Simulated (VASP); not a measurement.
# ZnO in VASP: notebook

The runs below take ZnO through single point, with PBE+D3(BJ).

Everything below comes from runs of VASP 6.6.1. Logs are shortened: lines on timing, memory, paths and dates and some standing lists are left out, and cuts for length are marked.

### 1 The cell of the first run

The cell holds a slab with vacuum, 2 atoms: a = 3.361 Å, b = 3.361 Å, c = 28.000 Å, α = 90.00°, β = 90.00°, γ = 120.00°.

### 2 Single point, PBE+D3(BJ)

INCAR reads:

```
SYSTEM = ZnO
  ALGO = Normal
  DIPOL = 0.5 0.5 0.500
  EDIFF = 1E-6
  ENCUT = 520
  GGA = PE
  GGA_COMPAT = .False.
  IDIPOL = 3
  ISIF = 2
  ISMEAR = 0
  IVDW = 12
  LASPH = .True.
  LCHARG = .False.
  LDIPOL = .True.
  LREAL = .False.
  LWAVE = .False.
  NBANDS = 16
  NELM = 120
  NELMDL = -8
  PREC = Accurate
  SIGMA = 0.02
```

KPOINTS reads:

```
k-points
0
Gamma
  9 9 1
  0 0 0
```

POSCAR reads:

```
ZnO
1.0
    3.3610000000      0.0000000000      0.0000000000
   -1.6805000000      2.9107113821      0.0000000000
    0.0000000000      0.0000000000     28.0000000000
Zn O
1 1
Direct
    0.3333333333      0.6666666667      0.5076607143
    0.6666666667      0.3333333333      0.4923392857
```

Potentials or basis: VASP PAW PBE potentials, release 64 (Zn, O).

Started as:

```bash
$ cat potpaw_PBE.64/Zn/POTCAR potpaw_PBE.64/O/POTCAR > POTCAR
$ mpirun -np 1 vasp_std > vasp.out
```

OUTCAR:

```text
SYSTEM = ZnO
   EDIFF = 1E-6
   ENCUT = 520
   GGA = PE
   ISIF = 2
   ISMEAR = 0
   IVDW = 12
   LASPH = .True.
   LREAL = .False.
   NELM = 120
   NELMDL = -8
   PREC = Accurate
 IVDW          = 12

 ion  position               nearest neighbor table
   1  0.333  0.667  0.508-   2 1.99   2 1.99   2 1.99
   2  0.667  0.333  0.492-   1 1.99   1 1.99   1 1.99

  LATTYP: Found a hexagonal cell.
 ALAT       =     3.3610000000
 C/A-ratio  =     8.3308539125

  Lattice vectors:

 A1 = (   3.3610000000,   0.0000000000,   0.0000000000)
 A2 = (  -1.6805000000,   2.9107113821,   0.0000000000)
 A3 = (   0.0000000000,   0.0000000000,  28.0000000000)

Analysis of symmetry for initial positions (statically):
=====================================================================
 Subroutine PRICEL returns:
 Original cell was already a primitive cell.

 Routine SETGRP: Setting up the symmetry group for a
 hexagonal supercell.

 Subroutine GETGRP returns: Found  6 space group operations
 (whereof  6 operations were pure point group operations)
 out of a pool of 24 trial point group operations.

The static configuration has the point symmetry C_3v.

Analysis of symmetry for dynamics (positions and initial velocities):
=====================================================================
 Subroutine PRICEL returns:
 Original cell was already a primitive cell.

 Routine SETGRP: Setting up the symmetry group for a
 hexagonal supercell.

 Subroutine GETGRP returns: Found  6 space group operations
 (whereof  6 operations were pure point group operations)
 out of a pool of 24 trial point group operations.

The dynamic configuration has the point symmetry C_3v.

 Subroutine INISYM returns: Found  6 space group operations
 (whereof  6 operations are pure point group operations),
 and found     1 'primitive' translations

----------------------------------------------------------------------------------------

                                     Primitive cell

  volume of cell :     273.9212

  direct lattice vectors                    reciprocal lattice vectors
     3.361000000  0.000000000  0.000000000     0.297530497  0.171779312  0.000000000
    -1.680500000  2.910711382  0.000000000     0.000000000  0.343558625  0.000000000
     0.000000000  0.000000000 28.000000000     0.000000000  0.000000000  0.035714286

  length of vectors
     3.361000000  3.361000000 28.000000000     0.343558625  0.343558625  0.035714286

  position of ions in fractional coordinates (direct lattice)
     0.333333333  0.666666667  0.507660714
     0.666666667  0.333333333  0.492339286

  ion indices of the primitive-cell ions
   primitive index   ion index
                 1           1
                 2           2

----------------------------------------------------------------------------------------

 KPOINTS: k-points

Automatic generation of k-mesh.
 Grid dimensions read from file:
 generate k-points for:    9    9    1

 Generating k-lattice:

  Cartesian coordinates                     Fractional coordinates (reciprocal lattice)
     0.033058944  0.019086590  0.000000000     0.111111111 -0.000000000  0.000000000
     0.000000000  0.038173181  0.000000000     0.000000000  0.111111111  0.000000000
     0.000000000  0.000000000  0.035714286     0.000000000  0.000000000  1.000000000

  Length of vectors
     0.038173181  0.038173181  0.035714286

  Shift w.r.t. Gamma in fractional coordinates (k-lattice)
     0.000000000  0.000000000  0.000000000

 Subroutine IBZKPT returns following result:
 ===========================================

 Found     12 irreducible k-points:

 Following reciprocal coordinates:
            Coordinates               Weight
  0.000000  0.000000  0.000000      1.000000
  0.111111  0.000000  0.000000      6.000000
  0.222222  0.000000  0.000000      6.000000
  0.333333  0.000000  0.000000      6.000000
  0.444444  0.000000  0.000000      6.000000
  0.111111  0.111111  0.000000      6.000000
  0.222222  0.111111  0.000000     12.000000
  0.333333  0.111111  0.000000     12.000000
  0.444444  0.111111  0.000000      6.000000
  0.222222  0.222222  0.000000      6.000000
  0.333333  0.222222  0.000000     12.000000
  0.333333  0.333333  0.000000      2.000000
   k-points           NKPTS =     12   k-points in BZ     NKDIM =     12   number of bands    NBANDS=     16
   number of dos      NEDOS =    301   number of ions     NIONS =      2
   total plane-waves  NPLWV = 164640
   dimension x,y,z NGX =    28 NGY =   28 NGZ =  210
   dimension x,y,z NGXF=    56 NGYF=   56 NGZF=  420
   ions per type =               1   1
   NGX,Y,Z   is equivalent  to a cutoff of  13.85, 13.85, 12.47 a.u.
   NGXF,Y,Z  is equivalent  to a cutoff of  27.70, 27.70, 24.94 a.u.
 SYSTEM =  ZnO
   PREC   = accura    normal or accurate (medium, high low for compatibility)
   ISTART =      0    job   : 0-new  1-cont  2-samecut
   ICHARG =      2    charge: 1-file 2-atom 10-const
   ISPIN  =      1    spin polarized calculation?
   LNONCOLLINEAR =      F non collinear calculations
   LSORBIT =      F    spin-orbit coupling
   LASPH  =      T    aspherical Exc in radial PAW
   ENCUT  =  520.0 eV  38.22 Ry    6.18 a.u.   6.25  6.25 52.06*2*pi/ulx,y,z
   NELM   =    120;   NELMIN=  2; NELMDL= -8     # of ELM steps
   EDIFF  = 0.1E-05   stopping-criterion for ELM
   LREAL  =      F    real-space projection
   EDIFFG = 0.1E-04   stopping-criterion for IOM
   NSW    =      0    number of steps for IOM
   IBRION =     -1    ionic relax: 0-MD 1-quasi-New 2-CG
   NFREE  =      0    steps in history (QN), initial steepest desc. (CG)
   ISIF   =      2    stress and relaxation
   ISYM   =      2    0-nonsym 1-usesym 2-fastsym
   POTIM  = 0.5000    time-step for ionic-motion
   TEBEG  =    0.0;   TEEND  =   0.0 temperature during run
   PSTRESS=    0.0 pullay stress
   NELECT =      18.0000    total number of electrons
   NUPDOWN=      -1.0000    fix difference up-down
   EMIN   =  10.00;   EMAX   =-10.00  energy-range for DOS
   EFERMI =   0.00;   METHOD = LEGACY
   ISMEAR =     0;   SIGMA  =   0.02  broadening in eV -4-tet -1-fermi 0-gaus
   EFERMI_NEDOS =   21; number of points for ismear=-14 and -15
   IALGO  =     38    algorithm
   IMIX   =      4    mixing-type and parameters
     AMIX     =   0.40;   BMIX     =  1.00
     AMIX_MAG =   1.60;   BMIX_MAG =  1.00
  volume/ion in A,a.u.               =     136.96       924.26
  Fermi-wavevector in a.u.,A,eV,Ry     =   0.660628  1.248406  5.937985  0.436430
  Thomas-Fermi vector in A             =   1.733135
   LORBIT       =      0    0 simple, 1 ext, 2 COOP (PROOUT), +10 PAW based schemes
   GGA     = PE    functional components
   LHFCALC =     F    Hartree Fock is set to
   AEXX    =    0.0000 exact exchange contribution
   IVDW    =    12    specifies the selected vdW correction
   LEPSILON=     F    determine dielectric tensor
   LRPA    =     F    only Hartree local field effects (RPA)
 non-spin polarized calculation
 Gauss-broadening in eV      SIGMA  =   0.02
  energy-cutoff  :      520.00
  volume of cell :      273.92
 maximum number of plane-waves:      7393
 NGX is ok and might be reduce to    28
   NGX = 13   NGY = 13   NGZ =105

 dipolmoment           0.000000      0.000000      0.000000 electrons x Angstroem

 number of electron      17.9999998 magnetization

 dipolmoment           0.000000      0.000000     -0.133663 electrons x Angstroem

 Free energy of the ion-electron system (eV)
  ---------------------------------------------------
  ext. energy  EPLUGINS =         0.00000000
  ---------------------------------------------------
  free energy    TOTEN  =        -8.12528738 eV

  energy without entropy =       -8.12528738  energy(sigma->0) =       -8.12528738

 E-fermi :  -5.0044     XC(G=0):  -1.4657

 val. band max:       -5.1266680329   @ k =   0.0000   0.0000   0.0000
 cond. band min:      -3.6582858642   @ k =   0.0000   0.0000   0.0000
 fundamental gap:      1.4683821687
 Fermi energy:        -5.0043517014

 k-point     1 :       0.0000    0.0000    0.0000
  band No.  band energies     occupation
      1     -21.7815      2.00000
      2     -10.6348      2.00000
      3     -10.6348      2.00000
      4      -9.9788      2.00000
      5      -9.7803      2.00000
      6      -9.7803      2.00000
[... 8 lines left out ...]
     15       1.7755      0.00000
     16       1.9872      0.00000

 k-point     2 :       0.1111    0.0000    0.0000
  band No.  band energies     occupation
      1     -21.7383      2.00000
      2     -10.6504      2.00000
      3     -10.5803      2.00000
      4      -9.9670      2.00000
      5      -9.8035      2.00000
      6      -9.7806      2.00000
[... 8 lines left out ...]
     15       2.0024      0.00000
     16       2.1937      0.00000

 k-point     3 :       0.2222    0.0000    0.0000
  band No.  band energies     occupation
      1     -21.6275      2.00000
      2     -10.6515      2.00000
      3     -10.4366      2.00000
      4      -9.9720      2.00000
      5      -9.8141      2.00000
      6      -9.7749      2.00000
[... 8 lines left out ...]
     15       2.6692      0.00000
     16       2.8136      0.00000

 k-point     4 :       0.3333    0.0000    0.0000
  band No.  band energies     occupation
      1     -21.4986      2.00000
      2     -10.5775      2.00000
      3     -10.2683      2.00000
      4      -9.9945      2.00000
      5      -9.7551      2.00000
      6      -9.7459      2.00000
[... 8 lines left out ...]
     15       3.3833      0.00000
     16       3.7627      0.00000
[... 96 lines left out ...]
 k-point    10 :       0.2222    0.2222    0.0000
  band No.  band energies     occupation
      1     -21.4423      2.00000
      2     -10.4445      2.00000
      3     -10.2414      2.00000
      4     -10.0049      2.00000
      5      -9.7599      2.00000
      6      -9.6489      2.00000
[... 8 lines left out ...]
     15       3.5489      0.00000
     16       4.4124      0.00000

 k-point    11 :       0.3333    0.2222    0.0000
  band No.  band energies     occupation
      1     -21.3772      2.00000
      2     -10.2961      2.00000
      3     -10.1802      2.00000
      4     -10.0100      2.00000
      5      -9.7248      2.00000
      6      -9.4400      2.00000
[... 8 lines left out ...]
     15       4.4857      0.00000
     16       5.0144      0.00000

 k-point    12 :       0.3333    0.3333    0.0000
  band No.  band energies     occupation
      1     -21.3551      2.00000
      2     -10.1834      2.00000
      3     -10.1673      2.00000
      4     -10.0520      2.00000
      5      -9.7171      2.00000
      6      -9.2871      2.00000
[... 8 lines left out ...]
     15       5.1864      0.00000
     16       5.3550      0.00000

------------------------ aborting loop because EDIFF is reached ----------------------------------------

 vacuum level on the upper side and lower side of the slab       (xc-potential included)        -1.219         1.206

 Edisp (eV)   -0.15364

 E8    (eV) :    -0.0620

  FORCE on cell =-STRESS in cart. coord.  units (eV):
  Direction    XX          YY          ZZ          XY          YZ          ZX
  --------------------------------------------------------------------------------------
  -------------------------------------------------------------------------------------
  Total      -2.49851    -2.49851    -0.68197    -0.00000     0.00000     0.00000
  in kB     -14.61391   -14.61391    -3.98889    -0.00000     0.00000     0.00000
  external pressure =      -11.07 kB  Pullay stress =        0.00 kB

 VOLUME and BASIS-vectors are now :
 -----------------------------------------------------------------------------
  energy-cutoff  :      520.00
  volume of cell :      273.92
      direct lattice vectors                 reciprocal lattice vectors
     3.361000000  0.000000000  0.000000000     0.297530497  0.171779312  0.000000000
    -1.680500000  2.910711382  0.000000000     0.000000000  0.343558625  0.000000000
     0.000000000  0.000000000 28.000000000     0.000000000  0.000000000  0.035714286

 POSITION                                       TOTAL-FORCE (eV/Angst)
 -----------------------------------------------------------------------------------
     -0.00000      1.94047     14.21450         0.000000     -0.000000     -1.552687
      1.68050      0.97024     13.78550        -0.000000      0.000000      1.552687
 -----------------------------------------------------------------------------------
    total drift:                               -0.000000     -0.000000     -0.001334

  FREE ENERGIE OF THE ION-ELECTRON SYSTEM (eV)
  ---------------------------------------------------
  free  energy   TOTEN  =        -8.2789229670 eV

  energy  without entropy=       -8.2789229670  energy(sigma->0) =       -8.27892297

 vacuum level on the upper side and lower side of the slab        -0.676         1.797
```

Wall time 1.8 min (1 thread of Intel Xeon 8481C, shared host); peak memory 0.4 GiB.

What came out:

```
Free energy                : -8.2789 eV
Largest force              : 1.553 eV/Å
Band gap on the k mesh     : 1.47 eV
Dispersion energy per atom : -0.077 eV
```

Forces in eV/Å, atoms in the order of the input:
```
Zn   0.000  0.000 -1.553
O    0.000  0.000  1.553
```

### 3 Single point, PBE+D3(BJ)

This run uses another cell than the first one.

INCAR reads:

```
PREC = Accurate
ENCUT = 520
EDIFF = 1E-6
ISMEAR = 0
SIGMA = 0.02
LREAL = F
LASPH = T
NELM = 120
ALGO = Normal
ISIF = 2
LWAVE = F
LCHARG = F
LDIPOL = T
IDIPOL = 3
DIPOL = 0.5 0.5 0.500
GGA = PE
IVDW = 12
NBANDS = 16
GGA_COMPAT = F
NELMDL = -8
```

KPOINTS reads:

```
regular mesh
0
Gamma
  9 9 1
```

POSCAR reads:

```
ZnO
1.0
    3.1080000000      0.0000000000      0.0000000000
   -1.5540000000      2.6916069549      0.0000000000
    0.0000000000      0.0000000000     28.0000000000
Zn O
1 1
Direct
    0.3333333333      0.6666666667      0.5127500000
    0.6666666667      0.3333333333      0.4872500000
```

Potentials or basis: VASP PAW PBE potentials, release 64 (Zn, O).

Started as:

```bash
$ cat potpaw_PBE.64/Zn/POTCAR potpaw_PBE.64/O/POTCAR > POTCAR
$ mpirun -np 1 vasp_std > vasp.out
```

Wall time 55 s (1 thread of Intel Xeon (Emerald Rapids), shared host); peak memory 0.35 GiB.

The run converged. Its results:

| Item | Value |
| --- | --- |
| Free energy | -7.8365 eV |
| Largest force | 2.128 eV/Å |
| Band gap on the k mesh | 0.77 eV |
| Dispersion energy per atom | -0.090 eV |

Forces on the atoms (eV/Å):
```
Zn   0.000  0.000 -2.128
O    0.000  0.000  2.128
```

Levels at points of the mesh, in eV from the valence-band top:
```csv
k point,band 5,band 6,band 7,band 8,band 9,band 10,band 11,band 12,band 13,band 14
"(0.00, 0.00, 0.00)",-5.07,-5.07,-3.33,0.00,0.00,0.77,3.31,3.78,4.73,5.75
```

Caveat: semilocal functionals underestimate gaps, and a narrow one can read as zero.

### 4 Single point, PBE+D3(BJ)

This run uses another cell than the first one.

INCAR reads:

```
SYSTEM = ZnO
PREC = Accurate
ENCUT = 520
EDIFF = 1E-6
ISMEAR = 0
SIGMA = 0.02
LREAL = .False.
LASPH = .True.
NELM = 120
ALGO = Normal
ISIF = 2
LWAVE = .False.
LCHARG = .True.
LDIPOL = .True.
IDIPOL = 3
DIPOL = 0.5 0.5 0.500
GGA = PE
IVDW = 12
LELF = .True.
LVHAR = .True.
LVACPOTAV = .True.
NBANDS = 16
GGA_COMPAT = .False.
NELMDL = -8
```

KPOINTS reads:

```
regular mesh
0
Gamma
  9 9 1
  0 0 0
```

POSCAR reads:

```
ZnO
1.0
    3.1920000000      0.0000000000      0.0000000000
   -1.5960000000      2.7643530889      0.0000000000
    0.0000000000      0.0000000000     28.0000000000
Zn O
1 1
Direct
    0.3333333333      0.6666666667      0.5153035714
    0.6666666667      0.3333333333      0.4846964286
```

Started as:

```bash
$ cat potpaw_PBE.64/Zn/POTCAR potpaw_PBE.64/O/POTCAR > POTCAR
$ mpirun -np 1 vasp_std > vasp.out
```

It took 1.9 min on 1 thread of Intel Xeon 8481C, shared host; peak memory 0.36 GiB.

The run converged. Its results:

```
Free energy                : -7.4462 eV
Largest force              : 3.188 eV/Å
Band gap on the k mesh     : 0.62 eV
Dispersion energy per atom : -0.084 eV
```

Forces in eV/Å, atoms in the order of the input:
```
Zn   0.000  0.000 -3.188
O    0.000  0.000  3.188
```

Levels at points of the mesh, in eV from the valence-band top:
| k point | band 6 | band 7 | band 8 | band 9 | band 10 | band 11 | band 12 | band 13 |
| --- | --- | --- | --- | --- | --- | --- | --- | --- |
| (0.00, 0.00, 0.00) | -5.09 | -3.26 | 0.00 | 0.00 | 0.62 | 3.29 | 3.82 | 4.74 |

Caveat: semilocal functionals underestimate gaps, and a narrow one can read as zero.

### 5 Summary

| cell | gap on the mesh (eV) | largest force (eV/Å) |
| --- | --- | --- |
| a = 3.361, b = 3.361, c = 28.000 Å, angles 90.0, 90.0, 120.0°, 2 atoms, atomic positions A | 1.47 | 1.55 |
| a = 3.108, b = 3.108, c = 28.000 Å, angles 90.0, 90.0, 120.0°, 2 atoms, atomic positions B | 0.77 | 2.13 |
| a = 3.192, b = 3.192, c = 28.000 Å, angles 90.0, 90.0, 120.0°, 2 atoms, atomic positions C | 0.62 | 3.19 |

Alike in all rows: task single point; level PBE+D3(BJ); potentials or basis VASP PAW PBE potentials, release 64 (Zn, O); no spin polarisation; k mesh 9 × 9 × 1; cutoff (eV) 520; smearing gaussian 0.02 eV.

Caveats: semilocal functionals underestimate gaps, and a narrow one can read as zero (at least some runs).

Absolute energies hang on the potentials; compare differences alone.
